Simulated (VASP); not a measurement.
A run of VASP 6.6.1 is set up as follows.

File INCAR:

```
SYSTEM = Ni
  PREC = Accurate
  ENCUT = 600
  EDIFF = 1E-6
  ISMEAR = -1
  SIGMA = 0.1
  LREAL = .False.
  LASPH = .True.
  NELM = 120
  ALGO = Normal
  ISIF = 2
  LWAVE = .False.
  LCHARG = .True.
  GGA = B5
  ALDAX = 1.0
  AGGAX = 1.0
  AGGAC = 1.0
  ALDAC = 0.0
  LELF = .True.
  LVHAR = .True.
  NBANDS = 17
  GGA_COMPAT = .False.
```

KPOINTS

```
regular mesh
0
Gamma
  12 12 12
  0 0 0
```

File POSCAR:

```
Ni
1.0
    0.0000000000      2.5219390009      2.5219390009
    2.5219390009      0.0000000000      2.5219390009
    2.5219390009      2.5219390009      0.0000000000
Ni
2
Direct
    0.1250000000      0.1250000000      0.1250000000
    0.8750000000      0.8750000000      0.8750000000
```

Potentials or basis: VASP PAW PBE potentials, release 64 (Ni).

Command:

```bash
$ cat potpaw_PBE.64/Ni/POTCAR > POTCAR
$ mpirun -np 1 vasp_std > vasp.out
```

What does it give for the pressure?

7.8 GPa.

What does it give for the band gap on the k mesh?

Zero (bands 10 and 11 overlap by 0.32 eV).

Caveat: the cell stands under pressure; the PAW data sets were made with another functional, which shifts forces and pressure a little; the run has no spin polarisation. Spin polarisation is off, so any magnetic state and its effect on volume and gap are missing.

Timing: the BLYP single point behind this (2 atoms in its input) took 43 s of wall time on one MPI rank of Intel Xeon 8481C. The host was shared with other jobs.
